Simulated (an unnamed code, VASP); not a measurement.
One calculation of BaWF3, two programs

Contents of INCAR:

```
ALGO     = Normal         # electronic algorithm
EDIFF    = 1E-6           # SCF threshold, eV
EDIFFG   = -0.04          # ionic threshold
ENCUT    = 600            # plane-wave cutoff, eV
GGA      = PE             # functional
IBRION   = 2              # ionic algorithm
ISIF     = 3              # what is computed and relaxed
ISMEAR   = 0              # smearing method
LASPH    = T              # aspherical terms in the spheres
LCHARG   = F              # write CHGCAR
LREAL    = F              # projectors in reciprocal space
LWAVE    = F              # write WAVECAR
NELM     = 100            # most SCF steps
NSW      = 90             # ionic steps
PREC     = Accurate       # precision mode
SIGMA    = 0.1            # smearing width, eV
```

KPOINTS

```
k-points
0
Gamma
  4 4 4
```

Contents of POSCAR:

```
BaWF3
1.0
    4.1791533400      0.0000000000      0.0000000000
    0.0000000000      4.1791533400      0.0000000000
    0.0000000000      0.0000000000      4.1791533400
Ba W F
1 1 3
Direct
    0.5000000000      0.5000000000      0.5000000000
    0.0000000000      0.0000000000      0.0000000000
    0.5000000000      0.0000000000      0.0000000000
    0.0000000000      0.5000000000      0.0000000000
    0.0000000000      0.0000000000      0.5000000000
```

Input for the unnamed code:

```yaml
crystal:
  lattice:
    - [4.17915334, 0.0, 0.0]
    - [0.0, 4.17915334, 0.0]
    - [0.0, 0.0, 4.17915334]
  atoms:
    - { symbol: Ba, position: [0.5, 0.5, 0.5] }
    - { symbol: W, position: [0.0, 0.0, 0.0] }
    - { symbol: F, position: [0.5, 0.0, 0.0] }
    - { symbol: F, position: [0.0, 0.5, 0.0] }
    - { symbol: F, position: [0.0, 0.0, 0.5] }
basis:
  ecutwfc: 420
kpoints:
  mp_grid: { grid: [4, 4, 4] }
hamiltonian:
  xc: pbe
scf:
  occupations: { method: gaussian, width: 0.1 }
  lower_state_search: "off"
output:
  forces: true
  stress: true
  eigenvalues: true
relax:
  adjacent_minimum: "off"
  f_tol: 0.04
  max_steps: 70
  cell: { stress_tol: 0.4 }
```

Alike in both runs: task relaxation of cell and atoms; functional PBE; k mesh 4 × 4 × 4; occupations gaussian, width 0.1 eV; no spin polarisation.

|  | VASP | unnamed code |
| --- | --- | --- |
| version | VASP 6.6.1 | unnamed code |
| potentials or method | VASP PAW PBE potentials, release 64 (Ba_sv, W_sv, F), cutoff 600 eV | scalar-relativistic, plane waves, PAW |
| valence electrons in the cell | 45 | 45 |

VASP gave:

```
gap on the k mesh at the Fermi level, each at its own relaxed structure (eV) : none
relaxed volume (Å³/atom)                                                     : 17.08
relaxed cell length with the largest relative difference (Å)                 : 4.404
```

Task: Estimate the unnamed code's values.

Result: gap on the k mesh at the Fermi level, each at its own relaxed structure (eV): none; relaxed volume (Å³/atom): 16.81; relaxed cell length with the largest relative difference (Å): 4.380.

A gap of «none» marks a metal or a gap that the smearing closes.

The k mesh is coarse, so the values compare programs but aren't converged. Spin-orbit coupling is off throughout. Noted on VASP's run: the volume moved by over 15 %.

How long it took:

- unnamed code: 9.2 s of wall time on 1 thread of an Arm Neoverse V2, started by `dft run input.yaml --threads 1 --pin off --max-ram 2048MiB --backend cpu --events-out ev --progress --plain --runs-dir out`.

Each time is that of a single run on a shared host, so it is rough. The unnamed code's time covers its whole relaxation, of 6 steps. The unnamed code was a development build.
